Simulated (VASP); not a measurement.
Set up this calculation in VASP 6.6.1, as the native input.

```yaml
Task: single point
Functional: r2SCAN
Potentials_or_basis: VASP PAW PBE potentials, release 64 (Pb_d, Se)
Cutoff: 550 eV
k_mesh: 6 × 6 × 6
Occupations: gaussian, width 0.01 eV
Spin: no spin polarisation
Dipole_correction: no
Further_INCAR_settings: ALGO = Normal; EDIFF = 1e-06; NBANDS = 17
```

Crystal: PbSe.

```
CELL_PARAMETERS angstrom
0.00000 3.02563 3.02563
3.02563 0.00000 3.02563
3.02563 3.02563 0.00000
ATOMIC_POSITIONS crystal
Pb 0.00000 0.00000 0.00000
Se 0.50000 0.50000 0.50000
```

One way to write it, as run:

POSCAR

```
PbSe
1.0
    0.0000000000      3.0256329074      3.0256329074
    3.0256329074      0.0000000000      3.0256329074
    3.0256329074      3.0256329074      0.0000000000
Pb Se
1 1
Direct
    0.0000000000      0.0000000000      0.0000000000
    0.5000000000      0.5000000000      0.5000000000
```

INCAR.step1

```
SYSTEM = PbSe
PREC = Accurate ; ENCUT = 550
ISMEAR = 0 ; SIGMA = 0.01
LREAL = .FALSE. ; LASPH = .TRUE.
NELM = 120 ; NBANDS = 17
GGA = PE ; ALGO = Normal
EDIFF = 1E-5 ; LWAVE = .TRUE.
LCHARG = .FALSE. ; GGA_COMPAT = .FALSE.
```

INCAR.step2

```
SYSTEM = PbSe
PREC = Accurate ; ENCUT = 550
EDIFF = 1E-6 ; ISMEAR = 0
SIGMA = 0.01 ; LREAL = .FALSE.
LASPH = .TRUE. ; NELM = 120
ALGO = Normal ; ISIF = 2
LWAVE = .FALSE. ; LCHARG = .FALSE.
METAGGA = R2SCAN ; LMIXTAU = .TRUE.
NBANDS = 17 ; ISTART = 1
GGA_COMPAT = .FALSE.
```

KPOINTS

```
Automatic mesh
0
G
  6 6 6
  0 0 0
```

Potentials or basis: VASP PAW PBE potentials, release 64 (Pb_d, Se).

Command:

```sh
$ cat potpaw_PBE.64/Pb_d/POTCAR potpaw_PBE.64/Se/POTCAR > POTCAR
$ cp INCAR.step1 INCAR
$ mpirun -np 1 vasp_std > vasp.out
$ cp INCAR.step2 INCAR
$ mpirun -np 1 vasp_std > vasp.out
```

Results of the run:

```
Pressure               : 3.7 GPa
Band gap on the k mesh : 0.45 eV
```

Caveat: the cell stands under pressure; the PAW data sets were made with another functional, which shifts forces and pressure a little; spin-orbit coupling is left out, which moves the levels of the heavy elements.

It took 2.3 min on 1 thread of Intel Xeon 8259CL (shared host), peak memory 0.21 GiB.
